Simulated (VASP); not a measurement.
# Ga15CN16 (a cell with a defect) in VASP: single point with PBE

Aim: the single point of Ga15CN16 (a cell with a defect) with PBE.

All numbers are computed with VASP 6.6.1; they aren't measurements. Logs are shortened: lines on timing, memory, paths and dates and some standing lists are left out, and cuts for length are marked.

## 1. The cell of the first run

The cell holds a defect, 32 atoms: a = 6.437 Å, b = 6.437 Å, c = 10.487 Å, α = 90.00°, β = 90.00°, γ = 120.00°.

## 2. Single point, PBE

INCAR

```
PREC = Accurate
ENCUT = 520
EDIFF = 1E-6
ISMEAR = -1
SIGMA = 0.01
LREAL = Auto
LASPH = True
NELM = 120
ALGO = Normal
ISIF = 2
LWAVE = False
LCHARG = False
GGA = PE
NBANDS = 162
NELECT = 278.0
GGA_COMPAT = False
```

KPOINTS

```
Automatic mesh
0
Gamma
  2 2 2
  0.5 0.5 0.5
```

POSCAR

```
Ga15CN16
1.0
    6.4372426918      0.0000000000      0.0000000000
   -3.2186213459      5.5748157015      0.0000000000
    0.0000000000      0.0000000000     10.4870679887
Ga N C
15 16 1
Direct
    0.3468422297      0.1722242971      0.2530026182
    0.1717075070      0.3486980997      0.5037638599
    0.3356651125      0.1666059209      0.7423211023
    0.1653804213      0.3316058398      0.9994653103
    0.3350480794      0.6664384474      0.2476118266
    0.1701864739      0.8309197893      0.5026371364
    0.3343239121      0.6665736067      0.7548171603
    0.1652476789      0.8364069480      0.9993405844
    0.8308023015      0.1703872896      0.2537261069
    0.8338886469      0.1666021558      0.7425975123
    0.6670862308      0.3347097104      0.9966619050
    0.8296687406      0.6552107311      0.2530346120
    0.6534480990      0.8285509429      0.5035148071
    0.8342460840      0.6649733035      0.7421758797
    0.6698373833      0.8361359231      0.9994091318
    0.3961800003      0.2048101692      0.4497471330
    0.1667744168      0.3287599465      0.1939850572
    0.3363346416      0.1689883578      0.9327610625
    0.1686349220      0.3359054343      0.6887478739
    0.3321556363      0.6695316401      0.4364969039
    0.1661919759      0.8359438512      0.1934142819
    0.3337070566      0.6678412815      0.9427041729
    0.1694314880      0.8319554879      0.6879358765
    0.8071472117      0.1936030865      0.4500963319
    0.6694976190      0.3326329916      0.1842996075
    0.8328698667      0.1688466595      0.9333997292
    0.6660775653      0.3339347220      0.6531654424
    0.7993895037      0.6082660640      0.4493733572
    0.6727498080      0.8349736396      0.1937399007
    0.8327313975      0.6654578935      0.9326624453
    0.6648092968      0.8317707468      0.6887184400
    0.6642218374      0.3344860297      0.5042759005
```

Potentials or basis: VASP PAW PBE potentials, release 64 (Ga_d, N, C).

On the command line:

```
$ cat potpaw_PBE.64/Ga_d/POTCAR potpaw_PBE.64/N/POTCAR potpaw_PBE.64/C/POTCAR > POTCAR
$ mpirun -np 1 vasp_std > vasp.out
```

OUTCAR:

```text
PREC = Accurate
   ENCUT = 520
   EDIFF = 1E-6
   ISMEAR = -1
   LREAL = Auto
   LASPH = True
   NELM = 120
   ISIF = 2
   GGA = PE
   NELECT = 278.0

 ion  position               nearest neighbor table
   1  0.347  0.172  0.253-  25 1.94  17 1.98  21 1.98  16 2.08
   2  0.172  0.349  0.504-  20 1.92  19 1.94  24 2.12  16 2.15
   3  0.336  0.167  0.742-  23 1.95  19 1.96  18 2.00  27 2.07
   4  0.165  0.332  0.999-  22 1.97  26 1.98  18 1.99  17 2.04
   5  0.335  0.666  0.248-  17 1.96  29 1.97  21 1.97  20 1.98
   6  0.170  0.831  0.503-  20 1.93  23 1.94  28 2.15  16 2.17
[... 24 lines left out ...]
  31  0.665  0.832  0.689-  13 1.94  10 1.95  14 1.96   7 1.97
  32  0.664  0.334  0.504-  27 1.56  16 1.60  28 1.63  24 1.68

  LATTYP: Found a hexagonal cell.
 ALAT       =     6.4372426918
 C/A-ratio  =     1.6291242215

  Lattice vectors:

 A1 = (   6.4372426918,   0.0000000000,   0.0000000000)
 A2 = (  -3.2186213459,   5.5748157015,   0.0000000000)
 A3 = (   0.0000000000,   0.0000000000,  10.4870679887)

Analysis of symmetry for initial positions (statically):
=====================================================================
 Subroutine PRICEL returns:
 Original cell was already a primitive cell.

 Routine SETGRP: Setting up the symmetry group for a
 hexagonal supercell.

 Subroutine GETGRP returns: Found  1 space group operations
 (whereof  1 operations were pure point group operations)
 out of a pool of 24 trial point group operations.

The static configuration has the point symmetry C_1 .

Analysis of symmetry for dynamics (positions and initial velocities):
=====================================================================
 Subroutine PRICEL returns:
 Original cell was already a primitive cell.

 Routine SETGRP: Setting up the symmetry group for a
 hexagonal supercell.

 Subroutine GETGRP returns: Found  1 space group operations
 (whereof  1 operations were pure point group operations)
 out of a pool of 24 trial point group operations.

The dynamic configuration has the point symmetry C_1 .

 Subroutine INISYM returns: Found  1 space group operations
 (whereof  1 operations are pure point group operations),
 and found     1 'primitive' translations

----------------------------------------------------------------------------------------

                                     Primitive cell

  volume of cell :     376.3436

  direct lattice vectors                    reciprocal lattice vectors
     6.437242692  0.000000000  0.000000000     0.155346015  0.089689064  0.000000000
    -3.218621346  5.574815702  0.000000000     0.000000000  0.179378127  0.000000000
     0.000000000  0.000000000 10.487067989     0.000000000  0.000000000  0.095355537

  length of vectors
     6.437242692  6.437242692 10.487067989     0.179378127  0.179378127  0.095355537

  position of ions in fractional coordinates (direct lattice)
     0.346842230  0.172224297  0.253002618
     0.171707507  0.348698100  0.503763860
     0.335665113  0.166605921  0.742321102
     0.165380421  0.331605840  0.999465310
     0.335048079  0.666438447  0.247611827
     0.170186474  0.830919789  0.502637136
[... 24 lines left out ...]
     0.664809297  0.831770747  0.688718440
     0.664221837  0.334486030  0.504275900

  ion indices of the primitive-cell ions
   primitive index   ion index
                 1           1
                 2           2
                 3           3
                 4           4
                 5           5
                 6           6
[... 24 lines left out ...]
                31          31
                32          32

----------------------------------------------------------------------------------------

 KPOINTS: Automatic mesh

Automatic generation of k-mesh.
 Grid dimensions read from file:
 generate k-points for:    2    2    2

 Generating k-lattice:

  Cartesian coordinates                     Fractional coordinates (reciprocal lattice)
     0.077673008  0.044844532  0.000000000     0.500000000 -0.000000000  0.000000000
     0.000000000  0.089689064  0.000000000     0.000000000  0.500000000  0.000000000
     0.000000000  0.000000000  0.047677769     0.000000000  0.000000000  0.500000000

  Length of vectors
     0.089689064  0.089689064  0.047677769

  Shift w.r.t. Gamma in fractional coordinates (k-lattice)
     0.500000000  0.500000000  0.500000000

 Subroutine IBZKPT returns following result:
 ===========================================

 Found     12 irreducible k-points:

 Following reciprocal coordinates:
            Coordinates               Weight
  0.250000  0.250000  0.250000      2.000000
 -0.250000  0.500000  0.250000      2.000000
  0.500000  0.250000  0.250000      2.000000
 -0.250000 -0.250000  0.250000      2.000000
  0.250000  0.500000  0.250000      2.000000
  0.500000 -0.250000  0.250000      2.000000
 -0.250000  0.250000  0.250000      2.000000
 -0.250000  0.000000  0.250000      2.000000
  0.000000 -0.250000  0.250000      2.000000
  0.250000 -0.250000  0.250000      2.000000
  0.250000 -0.000000  0.250000      2.000000
  0.000000  0.250000  0.250000      2.000000
   k-points           NKPTS =     12   k-points in BZ     NKDIM =     12   number of bands    NBANDS=    162
   number of dos      NEDOS =    301   number of ions     NIONS =     32
   total plane-waves  NPLWV = 184320
   dimension x,y,z NGX =    48 NGY =   48 NGZ =   80
   dimension x,y,z NGXF=    96 NGYF=   96 NGZF=  160
   ions per type =              15  16   1
   NGX,Y,Z   is equivalent  to a cutoff of  12.40, 12.40, 12.68 a.u.
   NGXF,Y,Z  is equivalent  to a cutoff of  24.79, 24.79, 25.36 a.u.
 SYSTEM =  unknown system
   PREC   = accura    normal or accurate (medium, high low for compatibility)
   ISTART =      0    job   : 0-new  1-cont  2-samecut
   ICHARG =      2    charge: 1-file 2-atom 10-const
   ISPIN  =      1    spin polarized calculation?
   LNONCOLLINEAR =      F non collinear calculations
   LSORBIT =      F    spin-orbit coupling
   LASPH  =      T    aspherical Exc in radial PAW
   ENCUT  =  520.0 eV  38.22 Ry    6.18 a.u.  11.97 11.97 19.50*2*pi/ulx,y,z
   NELM   =    120;   NELMIN=  2; NELMDL= -5     # of ELM steps
   EDIFF  = 0.1E-05   stopping-criterion for ELM
   LREAL  =      T    real-space projection
   EDIFFG = 0.1E-04   stopping-criterion for IOM
   NSW    =      0    number of steps for IOM
   IBRION =     -1    ionic relax: 0-MD 1-quasi-New 2-CG
   NFREE  =      0    steps in history (QN), initial steepest desc. (CG)
   ISIF   =      2    stress and relaxation
   ISYM   =      2    0-nonsym 1-usesym 2-fastsym
   POTIM  = 0.5000    time-step for ionic-motion
   TEBEG  =    0.0;   TEEND  =   0.0 temperature during run
   PSTRESS=    0.0 pullay stress
   NELECT =     278.0000    total number of electrons
   NUPDOWN=      -1.0000    fix difference up-down
   EMIN   =  10.00;   EMAX   =-10.00  energy-range for DOS
   EFERMI =   0.00;   METHOD = LEGACY
   ISMEAR =    -1;   SIGMA  =   0.01  broadening in eV -4-tet -1-fermi 0-gaus
   EFERMI_NEDOS =   21; number of points for ismear=-14 and -15
   IALGO  =     38    algorithm
   IMIX   =      4    mixing-type and parameters
     AMIX     =   0.40;   BMIX     =  1.00
     AMIX_MAG =   1.60;   BMIX_MAG =  1.00
  volume/ion in A,a.u.               =      11.76        79.37
  Fermi-wavevector in a.u.,A,eV,Ry     =   1.479886  2.796579 29.797611  2.190063
  Thomas-Fermi vector in A             =   2.593988
   LORBIT       =      0    0 simple, 1 ext, 2 COOP (PROOUT), +10 PAW based schemes
   GGA     = PE    functional components
   LHFCALC =     F    Hartree Fock is set to
   AEXX    =    0.0000 exact exchange contribution
   IVDW    =     0    specifies the selected vdW correction
   LEPSILON=     F    determine dielectric tensor
   LRPA    =     F    only Hartree local field effects (RPA)
 non-spin polarized calculation
  energy-cutoff  :      520.00
  volume of cell :      376.34
 maximum number of plane-waves:     10144
   NGX = 23   NGY = 23   NGZ = 39

 number of electron     277.9999986 magnetization

 Free energy of the ion-electron system (eV)
  ---------------------------------------------------
  ext. energy  EPLUGINS =         0.00000000
  ---------------------------------------------------
  free energy    TOTEN  =      -202.09644270 eV

  energy without entropy =     -202.09644270  energy(sigma->0) =     -202.09644270

 E-fermi :   4.8698     XC(G=0): -11.3804

 val. band max:        4.6323802957   @ k =   0.2500  -0.0000   0.2500
 cond. band min:       6.8578010798   @ k =  -0.2500   0.2500   0.2500
 fundamental gap:      2.2254207840
 Fermi energy:         4.8698367504

 k-point     1 :       0.2500    0.2500    0.2500
  band No.  band energies     occupation
      1     -12.1822      2.00000
      2     -10.5386      2.00000
      3     -10.3817      2.00000
      4     -10.2684      2.00000
      5     -10.2247      2.00000
      6     -10.1834      2.00000
[... 143 lines left out ...]
    150      10.5290      0.00000
    151      10.6524      0.00000

 k-point     2 :      -0.2500    0.5000    0.2500
  band No.  band energies     occupation
      1     -12.1822      2.00000
      2     -10.5404      2.00000
      3     -10.3779      2.00000
      4     -10.2794      2.00000
      5     -10.2192      2.00000
      6     -10.1816      2.00000
[... 1683 lines left out ...]
    150       9.9938      0.00000
    151      10.0802      0.00000
 [bands above 151 left out]

------------------------ aborting loop because EDIFF is reached ----------------------------------------

  FORCE on cell =-STRESS in cart. coord.  units (eV):
  Direction    XX          YY          ZZ          XY          YZ          ZX
  --------------------------------------------------------------------------------------
  -------------------------------------------------------------------------------------
  Total      -24.1613378    -23.7225680    -27.0134140      0.2964944      0.1666621     -0.3772333
  in kB     -102.8601324   -100.9921928   -115.0020485      1.2622419      0.7095171     -1.6059653
  external PRESSURE =    -106.2847912 kB  Pullay stress =       0.0000000 kB

 VOLUME and BASIS-vectors are now :
 -----------------------------------------------------------------------------
  energy-cutoff  :      520.00
  volume of cell :      376.34
      direct lattice vectors                 reciprocal lattice vectors
     6.437242692  0.000000000  0.000000000     0.155346015  0.089689064  0.000000000
    -3.218621346  5.574815702  0.000000000     0.000000000  0.179378127  0.000000000
     0.000000000  0.000000000 10.487067989     0.000000000  0.000000000  0.095355537

 POSITION                                       TOTAL-FORCE (eV/Angst)
 -----------------------------------------------------------------------------------
      1.67838      0.96012      2.65326        -0.035873      0.053018      0.073280
     -0.01700      1.94393      5.28301         0.043721     -0.038761      0.074089
      1.62452      0.92880      7.78477        -0.077346      0.076236      0.059450
     -0.00272      1.84864     10.48146         0.061013     -0.030042      0.057085
      0.01177      3.71527      2.59672        -0.042131      0.031209      0.046919
     -1.57888      4.63222      5.27119         0.139425     -0.068537      0.057510
[... 24 lines left out ...]
      1.60238      4.63697      7.22264         0.009135      0.006372     -0.060440
      3.19917      1.86470      5.28838        -0.159393      0.147859     -0.054774
 -----------------------------------------------------------------------------------
    total drift:                                0.001439      0.000001      0.014024

  FREE ENERGIE OF THE ION-ELECTRON SYSTEM (eV)
  ---------------------------------------------------
  free  energy   TOTEN  =      -202.0964426962 eV

  energy  without entropy=     -202.0964426962  energy(sigma->0) =     -202.09644270
```

Run time: 59 min. Hardware: 1 thread of Intel Xeon 8259CL, shared host; peak memory 0.72 GiB.

Results:

```yaml
Free_energy: -202.0964 eV
Largest_force: 0.393 eV/Å
```

Forces in eV/Å, atoms in the order of the input:
```
Ga  -0.036  0.053  0.073
Ga   0.044 -0.039  0.074
Ga  -0.077  0.076  0.059
Ga   0.061 -0.030  0.057
Ga  -0.042  0.031  0.047
Ga   0.139 -0.069  0.058
Ga   0.013 -0.002  0.050
Ga   0.041 -0.023  0.038
Ga  -0.064  0.052  0.024
Ga  -0.060  0.034  0.072
Ga   0.056 -0.030  0.080
Ga  -0.057  0.029  0.064
Ga   0.028  0.001  0.081
Ga  -0.086  0.043  0.062
Ga   0.064 -0.029  0.056
N    0.137 -0.355  0.096
N   -0.003 -0.004 -0.068
N   -0.015  0.000 -0.041
N    0.006 -0.001 -0.052
N   -0.061  0.040 -0.138
N   -0.006 -0.007  0.029
N   -0.020  0.002 -0.021
N   -0.080  0.016 -0.042
N   -0.208  0.120 -0.017
N    0.003 -0.008 -0.142
N   -0.019 -0.003 -0.125
N    0.094 -0.035 -0.280
N    0.301  0.003  0.117
N    0.005 -0.018 -0.061
N   -0.007  0.000 -0.034
N    0.009  0.006 -0.060
C   -0.159  0.148 -0.055
```

Caveat: the k points lie up to 0.56 Å⁻¹ apart; the cell carries a net charge on a neutralising background, which shifts energy and pressure; the cell is charged against a uniform background, so pressure and absolute levels hang on convention.
